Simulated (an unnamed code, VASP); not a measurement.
**Two plane-wave programs on Ti**

```
Ti
1.0
     2.90027    0.00000    0.00000
    -1.45013    2.51171    0.00000
     0.00000    0.00000    4.59034
Ti
2
Direct
  0.33333 0.66667 0.25000
  0.66667 0.33333 0.75000
```

Alike in both runs: task single point; functional HSE06; k mesh 9 × 9 × 4; occupations gaussian, width 0.1 eV; no spin polarisation.

|  | VASP | unnamed code |
| --- | --- | --- |
| version | VASP 6.6.1 | unnamed code |
| potentials or method | VASP PAW PBE potentials, release 64 (Ti_sv) | scalar-relativistic, plane waves, PAW |
| plane-wave cutoff (eV) | 520 | 420 |
| valence electrons in the cell | 24 | 24 |

```csv
,VASP,unnamed code,unnamed code less VASP
gap on the k mesh at the Fermi level (eV),none,none,-
pressure (GPa),2.9,3.5,+0.58
```

A gap of «none» marks a metal or a gap that the smearing closes. The functional is the same, so the differences come from potentials, cutoffs and numerics. The unnamed code's warnings: filled band counts differ across k points, stress exchange threshold loose, stress scf threshold loose.

Time and hardware:

- unnamed code: 33 s of wall time on 2 threads of an Intel Xeon at 2.3 GHz, started by `dft run input.yaml --threads 2 --pin off --max-ram 6144MiB --backend cpu --events-out ev --progress --plain --runs-dir out`.

Each run was timed once on a shared host, so it is rough. A run may also have computed things that aren't shown. The unnamed code was a development build. These times show the scale of the cost.
